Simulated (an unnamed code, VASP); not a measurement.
## Two plane-wave programs on Os3Au

```
Os Au
1.0
     2.60349    0.00000    0.00000
     0.00000    2.60349    0.00000
     0.00000    0.00000   10.48429
Os Au
3 1
Direct
  0.00000 0.00000 0.76811
  0.00000 0.00000 0.23189
  0.00000 0.00000 0.00000
  0.00000 0.00000 0.50000
```

Alike in both runs: functional PBE; k mesh 6 × 6 × 3; occupations gaussian, width 0.2 eV; no spin polarisation.

The unnamed code relaxed the structure, and its values are those at the end. VASP's run is a single point on that final structure, the one shown.

|  | VASP | unnamed code |
| --- | --- | --- |
| version | VASP 6.6.1 | unnamed code |
| potentials or method | VASP PAW PBE potentials, release 64 (Os, Au) | scalar-relativistic, plane waves, PAW |
| plane-wave cutoff (eV) | 600 | 420 |
| valence electrons in the cell | 35 | 67 |

|  | VASP | unnamed code | unnamed code less VASP |
| --- | --- | --- | --- |
| gap on the k mesh at the Fermi level (eV) | none | none | - |
| pressure (GPa) | 0.5 | 0.7 | +0.29 |
| rms of the force components (eV/Å) | 0.003 | 0.022 | +0.0186 |

A gap of «none» marks a metal or a gap that the smearing closes. The functional is the same, so the differences come from potentials, cutoffs and numerics. VASP's potentials hold 35 valence electrons a cell and the unnamed code's 67, so a difference there can come from the potentials and not from the codes.

The k mesh is coarse, so the values compare programs but aren't converged. Neither program's run includes spin-orbit coupling.

Run times:

|  | unnamed code | VASP |
| --- | --- | --- |
| wall time | 43 s | not given |
| run on | 1 thread | 1 core |
| processor | Arm Neoverse V2 | Intel Xeon 8259CL |
| launch command | `dft run input.yaml --threads 1 --pin off --max-ram 2560MiB --backend cpu --events-out ev --progress --plain --runs-dir out` | `mpirun -np 1 vasp_std > vasp.out` |

Each time is that of a single run on a shared host, so it is rough. The unnamed code's time covers its whole relaxation, of 14 steps. The unnamed code was a development build. These times show the scale of the cost.
